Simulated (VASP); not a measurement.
# LaNb2F3 (R-3m) in VASP: a series of runs, part 2 of 2

VASP 6.6.1.

## Step 3: Single point, PBE

This run uses another cell than the first one, of 17.38 Å³/atom.

Contents of INCAR:

```
SYSTEM = LaNb2F3
PREC = Accurate
ENCUT = 520
EDIFF = 1E-6
ISMEAR = 0
SIGMA = 0.1
LREAL = .False.
LASPH = .True.
NELM = 60
ALGO = Normal
ISIF = 2
LWAVE = .False.
LCHARG = .False.
GGA = PE
NBANDS = 38
```

Contents of KPOINTS:

```
regular mesh
0
Gamma
  6 6 6
  0 0 0
```

Contents of POSCAR:

```
LaNb2F3
1.0
    2.5917599922      1.4963533292      4.4813096716
   -2.5917599922      1.4963533292      4.4813096716
    0.0000000000     -2.9927066583      4.4813096716
La Nb F
1 2 3
Direct
    0.0000000000      0.0000000000      0.0000000000
    0.7105768669      0.7105768669      0.7105768669
    0.2894231331      0.2894231331      0.2894231331
    0.0000000000      0.5000000000      0.0000000000
    0.5000000000      0.0000000000      0.0000000000
    0.0000000000      0.0000000000      0.5000000000
```

Potentials or basis: VASP PAW PBE potentials, release 64 (La, Nb_sv, F).

The run is started by

```sh
cat potpaw_PBE.64/La/POTCAR potpaw_PBE.64/Nb_sv/POTCAR potpaw_PBE.64/F/POTCAR > POTCAR
mpirun -np 1 vasp_std > vasp.out
```

OUTCAR:

```text
SYSTEM = LaNb2F3
   PREC = Accurate
   ENCUT = 520
   EDIFF = 1E-6
   ISMEAR = 0
   LREAL = .False.
   LASPH = .True.
   NELM = 60
   ISIF = 2
   GGA = PE

 ion  position               nearest neighbor table
   1  0.000  0.000  0.000-   6 2.69   6 2.69   4 2.69   5 2.69   4 2.69   5 2.69   3 3.05   2 3.05
                             3 3.05   2 3.05   3 3.05   2 3.05
   2  0.711  0.711  0.711-   4 2.23   5 2.23   6 2.23   1 3.05   1 3.05   1 3.05
   3  0.289  0.289  0.289-   4 2.23   5 2.23   6 2.23   1 3.05   1 3.05   1 3.05
   4  0.000  0.500  0.000-   2 2.23   3 2.23   1 2.69   1 2.69
   5  0.500  0.000  0.000-   2 2.23   3 2.23   1 2.69   1 2.69
   6  0.000  0.000  0.500-   2 2.23   3 2.23   1 2.69   1 2.69

  LATTYP: Found a trigonal (rhomboedric) cell.
 ALAT       =     5.3887317168
 COS(alpha) =     0.5373565328

  Lattice vectors:

 A1 = (   2.5917599922,   1.4963533292,   4.4813096716)
 A2 = (  -2.5917599922,   1.4963533292,   4.4813096716)
 A3 = (   0.0000000000,  -2.9927066583,   4.4813096716)

Analysis of symmetry for initial positions (statically):
=====================================================================
 Subroutine PRICEL returns:
 Original cell was already a primitive cell.

 Routine SETGRP: Setting up the symmetry group for a
 trigonal (rhombohedral) supercell.

 Subroutine GETGRP returns: Found 12 space group operations
 (whereof 12 operations were pure point group operations)
 out of a pool of 12 trial point group operations.

The static configuration has the point symmetry D_3d.

Analysis of symmetry for dynamics (positions and initial velocities):
=====================================================================
 Subroutine PRICEL returns:
 Original cell was already a primitive cell.

 Routine SETGRP: Setting up the symmetry group for a
 trigonal (rhombohedral) supercell.

 Subroutine GETGRP returns: Found 12 space group operations
[... 127 lines left out ...]
   EFERMI_NEDOS =   21; number of points for ismear=-14 and -15
   IALGO  =     38    algorithm
   IMIX   =      4    mixing-type and parameters
     AMIX     =   0.40;   BMIX     =  1.00
     AMIX_MAG =   1.60;   BMIX_MAG =  1.00
  volume/ion in A,a.u.               =      17.38       117.28
  Fermi-wavevector in a.u.,A,eV,Ry     =   1.346343  2.544220 24.662465  1.812640
  Thomas-Fermi vector in A             =   2.474183
   LORBIT       =      0    0 simple, 1 ext, 2 COOP (PROOUT), +10 PAW based schemes
   GGA     = PE    functional components
   LHFCALC =     F    Hartree Fock is set to
   AEXX    =    0.0000 exact exchange contribution
   IVDW    =     0    specifies the selected vdW correction
   LEPSILON=     F    determine dielectric tensor
   LRPA    =     F    only Hartree local field effects (RPA)
 non-spin polarized calculation
 Gauss-broadening in eV      SIGMA  =   0.10
  energy-cutoff  :      520.00
  volume of cell :      104.28
 maximum number of plane-waves:      2878
   NGX = 21   NGY = 21   NGZ = 21

 number of electron      58.0000007 magnetization

 Free energy of the ion-electron system (eV)
  ---------------------------------------------------
  ext. energy  EPLUGINS =         0.00000000
  ---------------------------------------------------
  free energy    TOTEN  =       -39.11934577 eV

  energy without entropy =      -39.08803749  energy(sigma->0) =      -39.10369163

 E-fermi :   7.3112     XC(G=0): -10.4359

 val. band max:        7.2856224499   @ k =   0.5000   0.3333   0.3333
 cond. band min:       7.3151982437   @ k =  -0.3333   0.1667   0.0000
 fundamental gap:      0.0295757938
 Fermi energy:         7.3112165136

 k-point     1 :       0.0000    0.0000    0.0000
  band No.  band energies     occupation
      1     -48.0986      2.00000
      2     -48.0601      2.00000
      3     -24.7387      2.00000
      4     -24.4387      2.00000
      5     -24.3245      2.00000
      6     -24.1809      2.00000
[... 973 lines left out ...]
     37      10.3032      0.00000
     38      10.4307      0.00000

 [... further k-points ...]
[... 5 lines left out ...]
  --------------------------------------------------------------------------------------
  -------------------------------------------------------------------------------------
  Total       -0.1317645     -0.1317645      0.0061961      0.0000000      0.0000000      0.0000000
  in kB       -2.0245284     -2.0245284      0.0952022      0.0000000      0.0000000      0.0000000
  external PRESSURE =      -1.3179515 kB  Pullay stress =       0.0000000 kB

 VOLUME and BASIS-vectors are now :
 -----------------------------------------------------------------------------
  energy-cutoff  :      520.00
  volume of cell :      104.28
      direct lattice vectors                 reciprocal lattice vectors
     2.591759992  1.496353329  4.481309672     0.192919098  0.111381893  0.074383017
    -2.591759992  1.496353329  4.481309672    -0.192919098  0.111381893  0.074383017
     0.000000000 -2.992706658  4.481309672     0.000000000 -0.222763786  0.074383017

 POSITION                                       TOTAL-FORCE (eV/Angst)
 -----------------------------------------------------------------------------------
      0.00000      0.00000      0.00000         0.000000     -0.000000     -0.000000
      0.00000      0.00000      9.55294         0.000000      0.000000      0.012645
      0.00000      0.00000      3.89098         0.000000     -0.000000     -0.012645
     -1.29588      0.74818      2.24065        -0.000000     -0.000000     -0.000000
      1.29588      0.74818      2.24065         0.000000     -0.000000     -0.000000
      0.00000     -1.49635      2.24065         0.000000     -0.000000     -0.000000
 -----------------------------------------------------------------------------------
    total drift:                                0.000000      0.000000     -0.000000

  FREE ENERGIE OF THE ION-ELECTRON SYSTEM (eV)
  ---------------------------------------------------
  free  energy   TOTEN  =       -39.1193457711 eV

  energy  without entropy=      -39.0880374852  energy(sigma->0) =      -39.10369163
```

stdout:

```text
POSCAR found type information on POSCAR LaNbF
 POSCAR found :  3 types and       6 ions
 scaLAPACK will be used
 LDA part: xc-table for (Slater+PW92), standard interpolation
 POSCAR, INCAR and KPOINTS ok, starting setup
 FFT: planning ... GRIDC
 FFT: planning ... GRID_SOFT
 FFT: planning ... GRID
 WAVECAR not read
 entering main loop
```

It took 4 min on 1 thread of Intel Xeon 6975P-C (Granite Rapids), shared host; peak memory 0.33 GiB.

What came out:

```yaml
Free_energy: -39.1193 eV
Pressure: -0.1 GPa
Largest_force: 0.013 eV/Å
Band_gap_on_the_k_mesh: zero (bands 29 and 30 overlap by 0.54 eV)
```

Forces in eV/Å, atoms in the order of the input:
```
La   0.000  0.000  0.000
Nb   0.000  0.000  0.013
Nb   0.000  0.000 -0.013
F    0.000  0.000  0.000
F    0.000  0.000  0.000
F    0.000  0.000  0.000
```

Caveat: spin-orbit coupling is left out, which moves the levels of the heavy elements.

## Step 4: Single point, PBE

This run uses another cell than the first one, of 17.41 Å³/atom.

Contents of INCAR:

```
SYSTEM = LaNb2F3
ALGO = Normal
EDIFF = 1E-6
ENCUT = 520
GGA = PE
ISIF = 2
ISMEAR = 0
LASPH = .TRUE.
LCHARG = .FALSE.
LREAL = .FALSE.
LWAVE = .FALSE.
NBANDS = 38
NELM = 60
PREC = Accurate
SIGMA = 0.1
```

Contents of KPOINTS:

```
k-points
0
G
  12 12 12
  0 0 0
```

Contents of POSCAR:

```
LaNb2F3
1.0
    2.5930129079      1.4970767004      4.4847336285
   -2.5930129079      1.4970767004      4.4847336285
    0.0000000000     -2.9941534008      4.4847336286
La Nb F
1 2 3
Direct
    0.0000000000      0.0000000000      0.0000000000
    0.7106045464      0.7106045464      0.7106045464
    0.2893954536      0.2893954536      0.2893954536
    0.0000000000      0.5000000000      0.0000000000
    0.5000000000      0.0000000000      0.0000000000
    0.0000000000      0.0000000000      0.5000000000
```

The run is started by

```sh
cat potpaw_PBE.64/La/POTCAR potpaw_PBE.64/Nb_sv/POTCAR potpaw_PBE.64/F/POTCAR > POTCAR
mpirun -np 1 vasp_std > vasp.out
```

Wall time 26 min (1 thread of Intel Xeon 6975P-C (Granite Rapids), shared host); peak memory 0.8 GiB.

It converged, with:

```yaml
Free_energy: -39.1093 eV
Pressure: -0.2 GPa
Largest_force: 0.004 eV/Å
Band_gap_on_the_k_mesh: zero (bands 29 and 30 overlap by 0.54 eV)
```

Forces in eV/Å, atoms in the order of the input:
```
La   0.000  0.000  0.000
Nb   0.000  0.000 -0.004
Nb   0.000  0.000  0.004
F    0.000  0.000  0.000
F    0.000  0.000  0.000
F    0.000  0.000  0.000
```

Levels at points of the mesh, in eV from the Fermi level:
```tsv
k point	band 25	band 26	band 27	band 28	band 29	band 30	band 31	band 32	band 33	band 34
(0.00, 0.00, 0.00)	-2.79	-1.26	-1.26	0.26	0.32	0.32	0.78	0.78	0.80	2.65
(0.50, 0.00, 0.00)	-1.80	-1.23	-0.51	-0.45	-0.22	0.34	0.57	1.19	1.35	1.68
(0.50, 0.50, 0.00)	-1.78	-0.85	-0.80	-0.78	-0.65	0.16	0.19	1.06	1.27	2.60
(0.50, 0.50, 0.50)	-1.89	-0.69	-0.64	-0.64	-0.22	-0.22	1.23	1.23	1.93	1.93
```

Caveat: spin-orbit coupling is left out, which moves the levels of the heavy elements.

## Step 5: Summary

| cell | k mesh | gap on the mesh (eV) | pressure (GPa) | largest force (eV/Å) |
| --- | --- | --- | --- | --- |
| a = 5.097 Å, angles 61.0°, 6 atoms, atomic positions A | 6 × 6 × 6 | none | -2.5 | 0.68 |
| a = 5.389 Å, angles 57.5°, 6 atoms, atomic positions B | 6 × 6 × 6 | none | -0.1 | 0.01 |
| a = 5.392 Å, angles 57.5°, 6 atoms, atomic positions B | 12 × 12 × 12 | none | -0.2 | - |

Alike in all rows: task single point; level PBE; potentials or basis VASP PAW PBE potentials, release 64 (La, Nb_sv, F); no spin polarisation; cutoff (eV) 520; smearing gaussian 0.1 eV.

Caveats: spin-orbit coupling is left out, which moves the levels of the heavy elements; the stress differs along the axes, from -14 to 3 GPa (at least some runs).

Total energies depend on the potentials used, so only differences within one code and one set of settings carry meaning.

The gap in the log of VASP goes by the Fermi energy; the results here count the filled bands.